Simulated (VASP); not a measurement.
# CdSe (F-43m) in VASP: single point with PBE

Aim: the single point of CdSe with PBE.

Program: VASP 6.6.1. These are calculated values, not measurements. Logs are shortened: lines on timing, memory, paths and dates and some standing lists are left out, and cuts for length are marked.

## Step 1: The cell of the first run

It takes space group F-43m (No. 216, cubic). The conventional cell has a = 6.197 Å, b = 6.197 Å, c = 6.197 Å, α = 90.00°, β = 90.00°, γ = 90.00°. Within 3.5 Å of Cd (site symmetry -43m) lie 4 Se at 2.68 Å. Within 3.5 Å of Se (site symmetry -43m) lie 4 Cd at 2.68 Å.

## Step 2: Single point, PBE

Input file INCAR:

```
SYSTEM = CdSe
PREC = Accurate
ENCUT = 500
EDIFF = 1E-6
ISMEAR = 0
SIGMA = 0.02
LREAL = .FALSE.
LASPH = .TRUE.
NELM = 120
ALGO = Normal
ISIF = 2
LWAVE = .FALSE.
LCHARG = .TRUE.
GGA = PE
LELF = .TRUE.
LVHAR = .TRUE.
NBANDS = 16
GGA_COMPAT = .FALSE.
```

Input file KPOINTS:

```
regular mesh
0
G
  10 10 10
  0 0 0
```

Input file POSCAR:

```
CdSe
1.0
    0.0000000000      3.0984146294      3.0984146294
    3.0984146294      0.0000000000      3.0984146294
    3.0984146294      3.0984146294      0.0000000000
Cd Se
1 1
Direct
    0.0000000000      0.0000000000      0.0000000000
    0.2500000000      0.2500000000      0.2500000000
```

Potentials or basis: VASP PAW PBE potentials, release 64 (Cd, Se).

Launch:

```
$ cat potpaw_PBE.64/Cd/POTCAR potpaw_PBE.64/Se/POTCAR > POTCAR
$ mpirun -np 1 vasp_std > vasp.out
```

OUTCAR:

```text
SYSTEM = CdSe
   PREC = Accurate
   ENCUT = 500
   EDIFF = 1E-6
   ISMEAR = 0
   LREAL = .FALSE.
   LASPH = .TRUE.
   NELM = 120
   ISIF = 2
   GGA = PE

 ion  position               nearest neighbor table
   1  0.000  0.000  0.000-   2 2.68   2 2.68   2 2.68   2 2.68
   2  0.250  0.250  0.250-   1 2.68   1 2.68   1 2.68   1 2.68

  LATTYP: Found a face centered cubic cell.
 ALAT       =     6.1968292588

  Lattice vectors:

 A1 = (   0.0000000000,   3.0984146294,   3.0984146294)
 A2 = (   3.0984146294,   0.0000000000,   3.0984146294)
 A3 = (   3.0984146294,   3.0984146294,   0.0000000000)

Analysis of symmetry for initial positions (statically):
=====================================================================
 Subroutine PRICEL returns:
 Original cell was already a primitive cell.

 Routine SETGRP: Setting up the symmetry group for a
 face centered cubic supercell.

 Subroutine GETGRP returns: Found 24 space group operations
 (whereof 24 operations were pure point group operations)
 out of a pool of 48 trial point group operations.

The static configuration has the point symmetry T_d .

Analysis of symmetry for dynamics (positions and initial velocities):
=====================================================================
 Subroutine PRICEL returns:
 Original cell was already a primitive cell.

 Routine SETGRP: Setting up the symmetry group for a
 face centered cubic supercell.

 Subroutine GETGRP returns: Found 24 space group operations
 (whereof 24 operations were pure point group operations)
 out of a pool of 48 trial point group operations.

The dynamic configuration has the point symmetry T_d .

 Subroutine INISYM returns: Found 24 space group operations
 (whereof 24 operations are pure point group operations),
 and found     1 'primitive' translations

----------------------------------------------------------------------------------------

                                     Primitive cell

  volume of cell :      59.4906

  direct lattice vectors                    reciprocal lattice vectors
     0.000000000  3.098414629  3.098414629    -0.161372850  0.161372850  0.161372850
     3.098414629  0.000000000  3.098414629     0.161372850 -0.161372850  0.161372850
     3.098414629  3.098414629  0.000000000     0.161372850  0.161372850 -0.161372850

  length of vectors
     4.381819991  4.381819991  4.381819991     0.279505976  0.279505976  0.279505976

  position of ions in fractional coordinates (direct lattice)
     0.000000000  0.000000000  0.000000000
     0.250000000  0.250000000  0.250000000

  ion indices of the primitive-cell ions
   primitive index   ion index
                 1           1
                 2           2

----------------------------------------------------------------------------------------

 KPOINTS: regular mesh

Automatic generation of k-mesh.
 Grid dimensions read from file:
 generate k-points for:   10   10   10

 Generating k-lattice:

  Cartesian coordinates                     Fractional coordinates (reciprocal lattice)
    -0.016137285  0.016137285  0.016137285     0.100000000  0.000000000  0.000000000
     0.016137285 -0.016137285  0.016137285     0.000000000  0.100000000  0.000000000
     0.016137285  0.016137285 -0.016137285     0.000000000  0.000000000  0.100000000

  Length of vectors
     0.027950598  0.027950598  0.027950598

  Shift w.r.t. Gamma in fractional coordinates (k-lattice)
     0.000000000  0.000000000  0.000000000

 Subroutine IBZKPT returns following result:
 ===========================================

 Found     47 irreducible k-points:

 Following reciprocal coordinates:
            Coordinates               Weight
  0.000000  0.000000  0.000000      1.000000
  0.100000  0.000000  0.000000      8.000000
  0.200000  0.000000  0.000000      8.000000
  0.300000  0.000000  0.000000      8.000000
  0.400000  0.000000  0.000000      8.000000
  0.500000  0.000000  0.000000      4.000000
[... 16 lines left out ...]
  0.300000  0.300000  0.000000      6.000000
  0.400000  0.300000  0.000000     24.000000
 [... further k-points ...]
   k-points           NKPTS =     47   k-points in BZ     NKDIM =     47   number of bands    NBANDS=     16
   number of dos      NEDOS =    301   number of ions     NIONS =      2
   total plane-waves  NPLWV =  32768
   dimension x,y,z NGX =    32 NGY =   32 NGZ =   32
   dimension x,y,z NGXF=    64 NGYF=   64 NGZF=   64
   ions per type =               1   1
   NGX,Y,Z   is equivalent  to a cutoff of  12.14, 12.14, 12.14 a.u.
   NGXF,Y,Z  is equivalent  to a cutoff of  24.28, 24.28, 24.28 a.u.
 SYSTEM =  CdSe
   PREC   = accura    normal or accurate (medium, high low for compatibility)
   ISTART =      0    job   : 0-new  1-cont  2-samecut
   ICHARG =      2    charge: 1-file 2-atom 10-const
   ISPIN  =      1    spin polarized calculation?
   LNONCOLLINEAR =      F non collinear calculations
   LSORBIT =      F    spin-orbit coupling
   LASPH  =      T    aspherical Exc in radial PAW
   ENCUT  =  500.0 eV  36.75 Ry    6.06 a.u.   7.99  7.99  7.99*2*pi/ulx,y,z
   NELM   =    120;   NELMIN=  2; NELMDL= -5     # of ELM steps
   EDIFF  = 0.1E-05   stopping-criterion for ELM
   LREAL  =      F    real-space projection
   EDIFFG = 0.1E-04   stopping-criterion for IOM
   NSW    =      0    number of steps for IOM
   IBRION =     -1    ionic relax: 0-MD 1-quasi-New 2-CG
   NFREE  =      0    steps in history (QN), initial steepest desc. (CG)
   ISIF   =      2    stress and relaxation
   ISYM   =      2    0-nonsym 1-usesym 2-fastsym
   POTIM  = 0.5000    time-step for ionic-motion
   TEBEG  =    0.0;   TEEND  =   0.0 temperature during run
   PSTRESS=    0.0 pullay stress
   NELECT =      18.0000    total number of electrons
   NUPDOWN=      -1.0000    fix difference up-down
   EMIN   =  10.00;   EMAX   =-10.00  energy-range for DOS
   EFERMI =   0.00;   METHOD = LEGACY
   ISMEAR =     0;   SIGMA  =   0.02  broadening in eV -4-tet -1-fermi 0-gaus
   EFERMI_NEDOS =   21; number of points for ismear=-14 and -15
   IALGO  =     38    algorithm
   IMIX   =      4    mixing-type and parameters
     AMIX     =   0.40;   BMIX     =  1.00
     AMIX_MAG =   1.60;   BMIX_MAG =  1.00
  volume/ion in A,a.u.               =      29.75       200.73
  Fermi-wavevector in a.u.,A,eV,Ry     =   1.099047  2.076897 16.434526  1.207904
  Thomas-Fermi vector in A             =   2.235435
   LORBIT       =      0    0 simple, 1 ext, 2 COOP (PROOUT), +10 PAW based schemes
   GGA     = PE    functional components
   LHFCALC =     F    Hartree Fock is set to
   AEXX    =    0.0000 exact exchange contribution
   IVDW    =     0    specifies the selected vdW correction
   LEPSILON=     F    determine dielectric tensor
   LRPA    =     F    only Hartree local field effects (RPA)
 non-spin polarized calculation
 Gauss-broadening in eV      SIGMA  =   0.02
  energy-cutoff  :      500.00
  volume of cell :       59.49
 maximum number of plane-waves:      1524
   NGX = 15   NGY = 15   NGZ = 15

 number of electron      18.0000007 magnetization

 Free energy of the ion-electron system (eV)
  ---------------------------------------------------
  ext. energy  EPLUGINS =         0.00000000
  ---------------------------------------------------
  free energy    TOTEN  =        -5.49991305 eV

  energy without entropy =       -5.49991305  energy(sigma->0) =       -5.49991305

 E-fermi :   0.6250     XC(G=0):  -8.6340

 val. band max:        0.5124731800   @ k =   0.0000   0.0000   0.0000
 cond. band min:       1.0053114826   @ k =   0.0000   0.0000   0.0000
 fundamental gap:      0.4928383026
 Fermi energy:         0.6250109555

 k-point     1 :       0.0000    0.0000    0.0000
  band No.  band energies     occupation
      1     -11.7831      2.00000
      2      -7.2487      2.00000
      3      -7.2487      2.00000
      4      -7.2487      2.00000
      5      -6.9313      2.00000
      6      -6.9313      2.00000
[... 8 lines left out ...]
     15      11.4834      0.00000
     16      11.4834      0.00000

 k-point     2 :       0.1000    0.0000    0.0000
  band No.  band energies     occupation
      1     -11.7525      2.00000
      2      -7.2390      2.00000
      3      -7.2390      2.00000
      4      -7.2203      2.00000
      5      -6.9319      2.00000
      6      -6.9319      2.00000
[... 8 lines left out ...]
     15      10.9135      0.00000
     16      10.9135      0.00000

 k-point     3 :       0.2000    0.0000    0.0000
  band No.  band energies     occupation
      1     -11.6719      2.00000
      2      -7.2153      2.00000
      3      -7.2153      2.00000
      4      -7.1288      2.00000
      5      -6.9313      2.00000
      6      -6.9313      2.00000
[... 8 lines left out ...]
     15      10.4909      0.00000
     16      10.7842      0.00000

 k-point     4 :       0.3000    0.0000    0.0000
  band No.  band energies     occupation
      1     -11.5713      2.00000
      2      -7.1899      2.00000
      3      -7.1899      2.00000
      4      -6.9682      2.00000
      5      -6.9257      2.00000
      6      -6.9257      2.00000
[... 8 lines left out ...]
     15      10.7292      0.00000
     16      10.7292      0.00000
[... 324 lines left out ...]
 k-point    22 :      -0.2000    0.2000    0.0000
  band No.  band energies     occupation
      1     -11.5373      2.00000
      2      -7.1754      2.00000
      3      -7.1624      2.00000
      4      -6.9721      2.00000
      5      -6.9430      2.00000
      6      -6.8754      2.00000
[... 8 lines left out ...]
     15      11.5806      0.00000
     16      12.6735      0.00000

 k-point    23 :       0.3000    0.3000    0.0000
  band No.  band energies     occupation
      1     -11.5028      2.00000
      2      -7.1107      2.00000
      3      -7.1107      2.00000
      4      -7.0704      2.00000
      5      -6.8989      2.00000
      6      -6.8869      2.00000
[... 8 lines left out ...]
     15      12.2096      0.00000
     16      14.0664      0.00000

 k-point    24 :       0.4000    0.3000    0.0000
  band No.  band energies     occupation
      1     -11.4390      2.00000
      2      -7.1028      2.00000
      3      -7.0834      2.00000
      4      -7.0374      2.00000
      5      -6.8938      2.00000
      6      -6.7794      2.00000
[... 8 lines left out ...]
     15      12.5869      0.00000
     16      13.8668      0.00000

 [... further k-points ...]

------------------------ aborting loop because EDIFF is reached ----------------------------------------

  FORCE on cell =-STRESS in cart. coord.  units (eV):
  Direction    XX          YY          ZZ          XY          YZ          ZX
  --------------------------------------------------------------------------------------
  -------------------------------------------------------------------------------------
  Total        0.0835577      0.0835577      0.0835577      0.0000000      0.0000000      0.0000000
  in kB        2.2503415      2.2503415      2.2503415      0.0000000      0.0000000      0.0000000
  external PRESSURE =       2.2503415 kB  Pullay stress =       0.0000000 kB

 VOLUME and BASIS-vectors are now :
 -----------------------------------------------------------------------------
  energy-cutoff  :      500.00
  volume of cell :       59.49
      direct lattice vectors                 reciprocal lattice vectors
     0.000000000  3.098414629  3.098414629    -0.161372850  0.161372850  0.161372850
     3.098414629  0.000000000  3.098414629     0.161372850 -0.161372850  0.161372850
     3.098414629  3.098414629  0.000000000     0.161372850  0.161372850 -0.161372850

 POSITION                                       TOTAL-FORCE (eV/Angst)
 -----------------------------------------------------------------------------------
      0.00000      0.00000      0.00000        -0.000000     -0.000000     -0.000000
      1.54921      1.54921      1.54921         0.000000      0.000000      0.000000
 -----------------------------------------------------------------------------------
    total drift:                                0.000000      0.000000      0.000000

  FREE ENERGIE OF THE ION-ELECTRON SYSTEM (eV)
  ---------------------------------------------------
  free  energy   TOTEN  =        -5.4999130508 eV

  energy  without entropy=       -5.4999130508  energy(sigma->0) =       -5.49991305
```

Run time: 35 s. Hardware: 1 thread of Intel Xeon 8481C, shared host; peak memory 0.2 GiB.

What came out:

```
Free energy            : -5.4999 eV
Pressure               : 0.2 GPa
Band gap on the k mesh : 0.49 eV
```

Caveat: semilocal functionals underestimate gaps, and a narrow one can read as zero.
